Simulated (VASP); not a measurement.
# BaO (Fm-3m) in VASP: further runs

The runs below take BaO through single point, relaxation of cell and atoms, with PBEsol.

All numbers are computed with VASP 6.6.1; they aren't measurements. Logs are shortened: lines on timing, memory, paths and dates and some standing lists are left out, and cuts for length are marked.

### 1 The cell of the first run

Symmetry: Fm-3m, No. 225, cubic system. The conventional cell has a = 5.490 Å, b = 5.490 Å, c = 5.490 Å, α = 90.00°, β = 90.00°, γ = 90.00°. Within 3.6 Å of Ba (site symmetry m-3m) lie 6 O at 2.75 Å. O (site symmetry m-3m) has 6 Ba at 2.75 Å within 3.6 Å.

### 2 Single point, PBEsol

Input file INCAR:

```
ALGO = Normal
EDIFF = 1E-6
ENCUT = 600
GGA = PS
GGA_COMPAT = False
ISIF = 2
ISMEAR = 0
LASPH = True
LCHARG = True
LELF = True
LREAL = False
LVHAR = True
LWAVE = False
NBANDS = 15
NELM = 120
PREC = Accurate
SIGMA = 0.01
```

Input file KPOINTS:

```
k-points
0
Gamma
  7 7 7
```

Input file POSCAR:

```
BaO
1.0
    0.0000000000      2.7451837889      2.7451837889
    2.7451837889      0.0000000000      2.7451837889
    2.7451837889      2.7451837889      0.0000000000
Ba O
1 1
Direct
    0.0000000000      0.0000000000      0.0000000000
    0.5000000000      0.5000000000      0.5000000000
```

Potentials or basis: VASP PAW PBE potentials, release 64 (Ba_sv, O).

The run is started by

```bash
cat potpaw_PBE.64/Ba_sv/POTCAR potpaw_PBE.64/O/POTCAR > POTCAR
mpirun -np 1 vasp_std > vasp.out
```

OUTCAR:

```text
EDIFF = 1E-6
   ENCUT = 600
   GGA = PS
   ISIF = 2
   ISMEAR = 0
   LASPH = True
   LREAL = False
   NELM = 120
   PREC = Accurate

 ion  position               nearest neighbor table
   1  0.000  0.000  0.000-   2 2.75   2 2.75   2 2.75   2 2.75   2 2.75   2 2.75
   2  0.500  0.500  0.500-   1 2.75   1 2.75   1 2.75   1 2.75   1 2.75   1 2.75

  LATTYP: Found a face centered cubic cell.
 ALAT       =     5.4903675778

  Lattice vectors:

 A1 = (   0.0000000000,   2.7451837889,   2.7451837889)
 A2 = (   2.7451837889,   0.0000000000,   2.7451837889)
 A3 = (   2.7451837889,   2.7451837889,   0.0000000000)

Analysis of symmetry for initial positions (statically):
=====================================================================
 Subroutine PRICEL returns:
 Original cell was already a primitive cell.

 Routine SETGRP: Setting up the symmetry group for a
 face centered cubic supercell.

 Subroutine GETGRP returns: Found 48 space group operations
 (whereof 48 operations were pure point group operations)
 out of a pool of 48 trial point group operations.

The static configuration has the point symmetry O_h .

Analysis of symmetry for dynamics (positions and initial velocities):
=====================================================================
 Subroutine PRICEL returns:
 Original cell was already a primitive cell.

 Routine SETGRP: Setting up the symmetry group for a
 face centered cubic supercell.

 Subroutine GETGRP returns: Found 48 space group operations
 (whereof 48 operations were pure point group operations)
 out of a pool of 48 trial point group operations.

The dynamic configuration has the point symmetry O_h .

 Subroutine INISYM returns: Found 48 space group operations
 (whereof 48 operations are pure point group operations),
 and found     1 'primitive' translations

----------------------------------------------------------------------------------------

                                     Primitive cell

  volume of cell :      41.3756

  direct lattice vectors                    reciprocal lattice vectors
     0.000000000  2.745183789  2.745183789    -0.182137168  0.182137168  0.182137168
     2.745183789  0.000000000  2.745183789     0.182137168 -0.182137168  0.182137168
     2.745183789  2.745183789  0.000000000     0.182137168  0.182137168 -0.182137168

  length of vectors
     3.882276145  3.882276145  3.882276145     0.315470828  0.315470828  0.315470828

  position of ions in fractional coordinates (direct lattice)
     0.000000000  0.000000000  0.000000000
     0.500000000  0.500000000  0.500000000
[... 82 lines left out ...]
   PSTRESS=    0.0 pullay stress
   NELECT =      16.0000    total number of electrons
   NUPDOWN=      -1.0000    fix difference up-down
   EMIN   =  10.00;   EMAX   =-10.00  energy-range for DOS
   EFERMI =   0.00;   METHOD = LEGACY
   ISMEAR =     0;   SIGMA  =   0.01  broadening in eV -4-tet -1-fermi 0-gaus
   EFERMI_NEDOS =   21; number of points for ismear=-14 and -15
   IALGO  =     38    algorithm
   IMIX   =      4    mixing-type and parameters
     AMIX     =   0.40;   BMIX     =  1.00
     AMIX_MAG =   1.60;   BMIX_MAG =  1.00
  volume/ion in A,a.u.               =      20.69       139.61
  Fermi-wavevector in a.u.,A,eV,Ry     =   1.192706  2.253888 19.354935  1.422548
  Thomas-Fermi vector in A             =   2.328738
   LORBIT       =      0    0 simple, 1 ext, 2 COOP (PROOUT), +10 PAW based schemes
   GGA     = PS    functional components
   LHFCALC =     F    Hartree Fock is set to
   AEXX    =    0.0000 exact exchange contribution
   IVDW    =     0    specifies the selected vdW correction
   LEPSILON=     F    determine dielectric tensor
   LRPA    =     F    only Hartree local field effects (RPA)
 non-spin polarized calculation
 Gauss-broadening in eV      SIGMA  =   0.01
  energy-cutoff  :      600.00
  volume of cell :       41.38
 maximum number of plane-waves:      1411
   NGX = 15   NGY = 15   NGZ = 15

 number of electron      15.9999997 magnetization

 Free energy of the ion-electron system (eV)
  ---------------------------------------------------
  ext. energy  EPLUGINS =         0.00000000
  ---------------------------------------------------
  free energy    TOTEN  =       -12.39501825 eV

  energy without entropy =      -12.39501825  energy(sigma->0) =      -12.39501825

 E-fermi :   1.9780     XC(G=0):  -9.9780

 val. band max:        1.8404099005   @ k =  -0.4286   0.4286   0.0000
 cond. band min:       3.7550745926   @ k =   0.4286   0.4286   0.0000
 fundamental gap:      1.9146646921
 Fermi energy:         1.9779851366

 k-point     1 :       0.0000    0.0000    0.0000
  band No.  band energies     occupation
      1     -23.9552      2.00000
      2     -13.1153      2.00000
      3      -8.3898      2.00000
      4      -8.3898      2.00000
      5      -8.3898      2.00000
      6       1.4703      2.00000
      7       1.4703      2.00000
      8       1.4703      2.00000
      9       5.3701      0.00000
     10       6.5073      0.00000
     11       6.5073      0.00000
     12       6.5073      0.00000
     13       8.8631      0.00000
     14       8.8631      0.00000
[... 329 lines left out ...]
      2     -13.5720      2.00000
      3      -9.6352      2.00000
      4      -9.3177      2.00000
      5      -8.5084      2.00000
      6       0.4501      2.00000
      7       1.3823      2.00000
      8       1.6775      2.00000
      9       5.9663      0.00000
     10       7.1216      0.00000
     11       8.9970      0.00000
     12      11.2251      0.00000
     13      11.7912      0.00000
     14      13.6048      0.00000
     15      15.4807      0.00000

------------------------ aborting loop because EDIFF is reached ----------------------------------------

  FORCE on cell =-STRESS in cart. coord.  units (eV):
  Direction    XX          YY          ZZ          XY          YZ          ZX
  --------------------------------------------------------------------------------------
  -------------------------------------------------------------------------------------
  Total        0.4691619      0.4691619      0.4691619      0.0000000     -0.0000000      0.0000000
  in kB       18.1672427     18.1672427     18.1672427      0.0000000     -0.0000000      0.0000000
  external PRESSURE =      18.1672427 kB  Pullay stress =       0.0000000 kB

 VOLUME and BASIS-vectors are now :
 -----------------------------------------------------------------------------
  energy-cutoff  :      600.00
  volume of cell :       41.38
      direct lattice vectors                 reciprocal lattice vectors
     0.000000000  2.745183789  2.745183789    -0.182137168  0.182137168  0.182137168
     2.745183789  0.000000000  2.745183789     0.182137168 -0.182137168  0.182137168
     2.745183789  2.745183789  0.000000000     0.182137168  0.182137168 -0.182137168

 POSITION                                       TOTAL-FORCE (eV/Angst)
 -----------------------------------------------------------------------------------
      0.00000      0.00000      0.00000         0.000000     -0.000000     -0.000000
      2.74518      2.74518      2.74518        -0.000000      0.000000      0.000000
 -----------------------------------------------------------------------------------
    total drift:                                0.000000     -0.000000      0.000000

  FREE ENERGIE OF THE ION-ELECTRON SYSTEM (eV)
  ---------------------------------------------------
  free  energy   TOTEN  =       -12.3950182548 eV

  energy  without entropy=      -12.3950182548  energy(sigma->0) =      -12.39501825
```

stdout:

```text
POSCAR found type information on POSCAR BaO
 POSCAR found :  2 types and       2 ions
 scaLAPACK will be used
 -----------------------------------------------------------------------------
|                                                                             |
|                                                                             |
|     You enforced a specific xc type in the INCAR file but a different       |
|     I HOPE YOU KNOW WHAT YOU ARE DOING!                                     |
|                                                                             |
 -----------------------------------------------------------------------------

 LDA part: xc-table for (Slater+PW92), standard interpolation
 POSCAR, INCAR and KPOINTS ok, starting setup
 FFT: planning ... GRIDC
 FFT: planning ... GRID_SOFT
 FFT: planning ... GRID
 WAVECAR not read
 entering main loop
```

Wall time 13 s (1 thread of AMD EPYC 7R43 (Zen 3), shared host); peak memory 0.15 GiB.

What came out:

```yaml
Free_energy: -12.3950 eV
Pressure: 1.8 GPa
Band_gap_on_the_k_mesh: 1.91 eV (least direct gap 2.09 eV)
```

Caveat: the PAW data sets were made with another functional, which shifts forces and pressure a little; spin-orbit coupling is left out, which moves the levels of the heavy elements; an odd mesh through Γ misses points on the zone boundary, where band edges can lie. As with any semilocal functional, this PBEsol gap is likely too small.

(Continued in part 2 of 2.)
